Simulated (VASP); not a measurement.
# AlAs (Imm2) in VASP: G0W0 quasiparticle levels with PBEsol

Aim: the G0W0 quasiparticle levels of AlAs with PBEsol.

Everything below comes from runs of VASP 6.6.1. Logs are shortened: lines on timing, memory, paths and dates and some standing lists are left out, and cuts for length are marked.

### Step 1. The cell of the first run

It takes space group Imm2 (No. 44, orthorhombic). The conventional cell has a = 3.972 Å, b = 4.039 Å, c = 5.618 Å, α = 90.00°, β = 90.00°, γ = 90.00°. Al (site symmetry mm2) has 4 As at 2.44 to 2.45 Å within 3.2 Å. As (site symmetry mm2) has 4 Al at 2.44 to 2.45 Å within 3.2 Å.

### Step 2. G0W0 quasiparticle levels, PBEsol

POSCAR

```
AlAs
1.0
    0.0235195337      2.8323462329      2.8088266992
    2.8323462329      0.0235195337      2.8088266992
    2.8558657666      2.8558657666      0.0000000000
Al As
1 1
Direct
    0.0013113816      0.0013113816     -0.0013113816
    0.2486886184      0.2486886184      0.2513113816
```

INCAR.step1

```
SYSTEM = AlAs
PREC = Accurate ; ENCUT = 500
EDIFF = 1E-8 ; ISMEAR = 0
SIGMA = 0.01 ; LREAL = .FALSE.
LASPH = .TRUE. ; NELM = 100
ALGO = Normal ; LWAVE = .TRUE.
LCHARG = .FALSE. ; GGA = PS
```

INCAR.step2

```
SYSTEM = AlAs
PREC = Accurate ; ENCUT = 500
EDIFF = 1E-8 ; ISMEAR = 0
SIGMA = 0.01 ; LREAL = .FALSE.
LASPH = .TRUE. ; NELM = 1
ALGO = Exact ; LWAVE = .TRUE.
LCHARG = .FALSE. ; GGA = PS
NBANDS = 251 ; LOPTICS = .TRUE.
ISTART = 1
```

INCAR.step3

```
SYSTEM = AlAs
PREC = Accurate ; ENCUT = 500
EDIFF = 1E-8 ; ISMEAR = 0
SIGMA = 0.01 ; LREAL = .FALSE.
LASPH = .TRUE. ; ALGO = EVGW0
LWAVE = .FALSE. ; LCHARG = .FALSE.
GGA = PS ; NELMGW = 1
NBANDS = 251 ; ENCUTGW = 180.0
NOMEGA = 96 ; PRECFOCK = Fast
ISTART = 1 ; NBANDSGW = 12
OMEGAMAX = 30
```

KPOINTS

```
Automatic mesh
0
G
  4 4 4
  0 0 0
```

Potentials or basis: VASP PAW PBE potentials, release 64 (Al_GW, As_GW).

Launch:

```bash
$ cat potpaw_PBE.64/Al_GW/POTCAR potpaw_PBE.64/As_GW/POTCAR > POTCAR
$ cp INCAR.step1 INCAR
$ mpirun -np 1 vasp_std > vasp.out
$ cp INCAR.step2 INCAR
$ mpirun -np 1 vasp_std > vasp.out
$ cp INCAR.step3 INCAR
$ mpirun -np 1 vasp_std > vasp.out
```

OUTCAR:

```text
SYSTEM = AlAs
   PREC = Accurate
   ENCUT = 500
   EDIFF = 1E-8
   ISMEAR = 0
   LREAL = .FALSE.
   LASPH = .TRUE.
   GGA = PS
   NELMGW = 1
   ENCUTGW = 180.0
   PRECFOCK = Fast
   ISTART = 1

 ion  position               nearest neighbor table
   1  0.001  0.001  0.999-   2 2.44   2 2.44   2 2.45   2 2.45
   2  0.249  0.249  0.251-   1 2.44   1 2.44   1 2.45   1 2.45

  LATTYP: Found a body centered orthorhombic cell.
 ALAT       =     3.9722808124
 B/A-ratio  =     1.0167468742
 C/A-ratio  =     1.4142135624

  Lattice vectors:

 A1 = (   2.8323462329,   0.0235195337,  -2.8088266992)
 A2 = (  -2.8323462329,  -0.0235195337,  -2.8088266992)
 A3 = (   0.0235195337,   2.8323462329,   2.8088266992)

Analysis of symmetry for initial positions (statically):
=====================================================================
 Subroutine PRICEL returns:
 Original cell was already a primitive cell.

 Routine SETGRP: Setting up the symmetry group for a
 body centered orthorhombic supercell.

 Subroutine GETGRP returns: Found  4 space group operations
 (whereof  4 operations were pure point group operations)
 out of a pool of  8 trial point group operations.

The static configuration has the point symmetry C_2v.

Analysis of symmetry for dynamics (positions and initial velocities):
=====================================================================
 Subroutine PRICEL returns:
 Original cell was already a primitive cell.

 Routine SETGRP: Setting up the symmetry group for a
 body centered orthorhombic supercell.

 Subroutine GETGRP returns: Found  4 space group operations
 (whereof  4 operations were pure point group operations)
 out of a pool of  8 trial point group operations.

The dynamic configuration has the point symmetry C_2v.

 Subroutine INISYM returns: Found  4 space group operations
 (whereof  4 operations are pure point group operations),
 and found     1 'primitive' translations

[... 85 lines left out ...]
   ENCUT  =  500.0 eV  36.75 Ry    6.06 a.u.   7.27  7.27  7.36*2*pi/ulx,y,z
   NELM   =     60;   NELMIN=  2; NELMDL=  0     # of ELM steps
   EDIFF  = 0.1E-07   stopping-criterion for ELM
   LREAL  =      F    real-space projection
   EDIFFG = 0.1E-06   stopping-criterion for IOM
   NSW    =      0    number of steps for IOM
   IBRION =     -1    ionic relax: 0-MD 1-quasi-New 2-CG
   NFREE  =      0    steps in history (QN), initial steepest desc. (CG)
   ISIF   =      0    stress and relaxation
   ISYM   =      3    0-nonsym 1-usesym 2-fastsym
   POTIM  = 0.5000    time-step for ionic-motion
   TEBEG  =    0.0;   TEEND  =   0.0 temperature during run
   PSTRESS=    0.0 pullay stress
   NELECT =       8.0000    total number of electrons
   NUPDOWN=      -1.0000    fix difference up-down
   EMIN   =  10.00;   EMAX   =-10.00  energy-range for DOS
   EFERMI =   0.00;   METHOD = LEGACY
   ISMEAR =     0;   SIGMA  =   0.01  broadening in eV -4-tet -1-fermi 0-gaus
   EFERMI_NEDOS =   21; number of points for ismear=-14 and -15
   IALGO  =     38    algorithm
   IMIX   =      4    mixing-type and parameters
     AMIX     =   0.40;   BMIX     =  1.00
     AMIX_MAG =   1.60;   BMIX_MAG =  1.00
  volume/ion in A,a.u.               =      22.53       152.05
  Fermi-wavevector in a.u.,A,eV,Ry     =   0.920094  1.738726 11.518328  0.846573
  Thomas-Fermi vector in A             =   2.045361
   LORBIT       =      0    0 simple, 1 ext, 2 COOP (PROOUT), +10 PAW based schemes
   GGA     = PS    functional components
   LHFCALC =     T    Hartree Fock is set to
   PRECFOCK=fast      Normal, Fast or Accurate (Low or Medium for compatibility)
   ENCUT4O =  -1.0   cutoff for four orbital integrals eV
   NKREDX  =     1    reduce k-point grid by
   NKREDY  =     1    reduce k-point grid by
   NKREDZ  =     1    reduce k-point grid by
   AEXX    =    1.0000 exact exchange contribution
   HFSCREEN=    0.0000 screening length (either q_TF or 0.3 A-1)
   HFSCREENC=   0.0000 screening length for correlation (either q_TF or 0.3 A-1)
   ENCUTFOCK=  -1.0 apply spherical cutoff to Coloumb kernel
   IVDW    =     0    specifies the selected vdW correction
   LEPSILON=     F    determine dielectric tensor
   LRPA    =     F    only Hartree local field effects (RPA)
   LRPAFORCE           =     F    calculate RPA forces
   ENCUTGW             = 180.0    cutoff for response function in eV
   ENCUTGWSOFT         = 144.0    soft cutoff for Coulomb kernel in GW response function in eV
   ENCUTLF             =  -1.0    cutoff for local field effects
   NELMGW              =     1    number of iterations in solving QP/BSE equation
   NELMHF              =     1    number of iterations in the inner HF iteration
   NKREDLFX            =     1    NKREDLFY  =   1   NKREDLFZ  =   1
 non-spin polarized calculation
 Gauss-broadening in eV      SIGMA  =   0.01
  energy-cutoff  :      500.00
  volume of cell :       45.06
 maximum number of plane-waves:      1162
 NGX is ok and might be reduce to    30
  NGX = 18; NGY = 18; NGZ = 18
   NGX = 15   NGY = 15   NGZ = 15
 maximum number of plane-waves:       259

 QP shifts <psi_nk| G(iteration)W_0 |psi_nk>: iteration 1
 for sc-GW calculations column KS-energies equals QP-energies in previous step
 and V_xc(KS)=  KS-energies - (<T + V_ion + V_H > + <T+V_H+V_ion>^1  + <V_x>^1)

 k-point   1 :       0.0000    0.0000    0.0000
  band No.  KS-energies  QP-energies   sigma(KS)   V_xc(KS)     V^pw_x(r,r')   Z            occupation Imag(sigma)

      1      -8.4980      -9.0304     -11.7793     -10.9718     -17.8885       0.6593       2.0000       1.1477
      2       3.3474       2.7293     -12.1322     -11.3240     -13.2679       0.7647       2.0000       0.0510
      3       3.4560       2.8399     -12.1489     -11.3427     -13.2777       0.7641       2.0000       0.0505
      4       3.4903       2.8731     -12.1814     -11.3740     -13.3113       0.7645       2.0000       0.0502
      5       5.4249       5.8651      -9.4891     -10.0605      -5.4989       0.7705       0.0000      -0.0941
      6       7.5847       7.7694      -8.9896      -9.2334      -4.5779       0.7576       0.0000      -0.1179
      7       7.6751       7.8620      -9.0010      -9.2482      -4.5628       0.7561       0.0000      -0.1204
      8       7.7724       7.9584      -9.0129      -9.2588      -4.5498       0.7564       0.0000      -0.1222
      9      12.1502      12.2403      -7.6934      -7.8121      -2.2774       0.7589       0.0000      -0.3169
     10      12.3373      12.4731      -8.9961      -9.1784      -3.6889       0.7453       0.0000      -0.2566
     11      12.4854      12.6186      -9.0047      -9.1835      -3.6650       0.7453       0.0000      -0.2664
     12      14.6520      14.6506      -7.8554      -7.8536      -2.0325       0.7502       0.0000      -0.5376
[... 260 lines left out ...]
      1      -6.4578      -6.8942     -12.5513     -11.9207     -17.8782       0.6920       2.0000       0.8378
      2      -1.7111      -2.3651     -11.0135     -10.0848     -14.0451       0.7042       2.0000       0.2313
      3       0.1729      -0.5033     -10.8781      -9.9572     -12.9636       0.7341       2.0000       0.1186
      4       0.5298      -0.1210     -10.7390      -9.8595     -12.5888       0.7401       2.0000       0.1005
      5       7.7008       7.7830      -8.9567      -9.0643      -4.6893       0.7635       0.0000      -0.1214
      6       9.1274       9.4050      -9.7394     -10.1100      -4.9467       0.7491       0.0000      -0.1647
      7       9.1426       9.3819      -8.7523      -9.0723      -3.7338       0.7478       0.0000      -0.1832
      8       9.4534       9.5350      -8.6745      -8.7821      -3.9786       0.7579       0.0000      -0.1561
      9      13.8817      14.0354      -9.5814      -9.7936      -3.3446       0.7242       0.0000      -0.5303
     10      15.5998      15.7355      -9.9625     -10.1461      -3.7334       0.7394       0.0000      -0.5970
     11      15.9184      16.0750      -9.3167      -9.5277      -3.0016       0.7420       0.0000      -0.6809
     12      17.3059      17.4864      -9.5731      -9.8177      -3.2350       0.7376       0.0000      -0.7216
```

Wall time 11 min (1 thread of Intel Xeon 8259CL, shared host); peak memory 0.71 GiB.

What came out:

```yaml
Quasiparticle_gap: 1.89 eV
Least_direct_quasiparticle_gap: 2.99 eV
Band_gap_of_the_starting_levels_on_the_mesh: 1.17 eV
Least_direct_gap_of_the_starting_levels_on_the_mesh: 1.93 eV
```

Caveat: the k points lie up to 0.48 Å⁻¹ apart; bands, screening cutoff and mesh are small and nothing is extrapolated, so the quasiparticle values aren't converged.
